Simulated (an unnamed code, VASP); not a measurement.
Two plane-wave programs on Sn

INCAR

```
SYSTEM = Sn
PREC = Accurate
ENCUT = 600
EDIFF = 1E-6
ISMEAR = 0
SIGMA = 0.1
LREAL = .FALSE.
LASPH = .TRUE.
NELM = 60
ALGO = Fast
ISIF = 3
LWAVE = .FALSE.
LCHARG = .FALSE.
GGA = PS
IBRION = 2
NSW = 80
EDIFFG = -0.01
```

KPOINTS

```
regular mesh
0
G
  12 12 12
  0 0 0
```

File POSCAR:

```
Sn
1.0
    0.0000000000      3.2703665566      3.2703665566
    3.2703665566      0.0000000000      3.2703665566
    3.2703665566      3.2703665566      0.0000000000
Sn
2
Direct
    0.5000000000      0.5000000000      0.5000000000
    0.7500000000      0.7500000000      0.7500000000
```

Input for the unnamed code:

```yaml
crystal:
  lattice:
    - [0.0, 3.2703665566, 3.2703665566]
    - [3.2703665566, 0.0, 3.2703665566]
    - [3.2703665566, 3.2703665566, 0.0]
  atoms:
    - { symbol: Sn, position: [0.5, 0.5, 0.5] }
    - { symbol: Sn, position: [0.75, 0.75, 0.75] }
basis:
  ecutwfc: 420
kpoints:
  mp_grid: { grid: [12, 12, 12] }
hamiltonian:
  xc: pbesol
scf:
  occupations: { method: gaussian, width: 0.1 }
output:
  forces: true
  stress: true
  eigenvalues: true
relax:
  adjacent_minimum: "off"
  f_tol: 0.01
  max_steps: 60
  cell: { stress_tol: 0.1 }
```

Alike in both runs: task relaxation of cell and atoms; functional PBEsol; k mesh 12 × 12 × 12; occupations gaussian, width 0.1 eV; no spin polarisation.

|  | VASP | unnamed code |
| --- | --- | --- |
| version | VASP 6.6.1 | unnamed code |
| potentials or method | VASP PAW PBE potentials, release 64 (Sn_d) | scalar-relativistic, plane waves, PAW |
| plane-wave cutoff (eV) | 600 | 420 |
| valence electrons in the cell | 28 | 28 |

|  | VASP | unnamed code | unnamed code less VASP |
| --- | --- | --- | --- |
| gap on the k mesh at the Fermi level, each at its own relaxed structure (eV) | none | none | - |
| relaxed volume (Å³/atom) | 34.93 | 34.98 | +0.052 |
| relaxed length of the cell vector where the two differ most in proportion (Å) | 4.623 | 4.625 | +0.0023 |

VASP's potentials were made for PBE, not for PBEsol. A gap of «none» marks a metal or a gap that the smearing closes.

Time and hardware:

- unnamed code: 3.2 s of wall time on 1 thread of an AMD EPYC 9R45 (Zen 5), started by `dft run input.yaml --threads 1 --pin off --max-ram 2560MiB --backend cpu --events-out ev --progress --plain --runs-dir out`.

Each run was timed once on a shared host, so it is rough. The unnamed code's time covers its whole relaxation, of 2 steps. The unnamed code was a development build. These times show the scale of the cost.
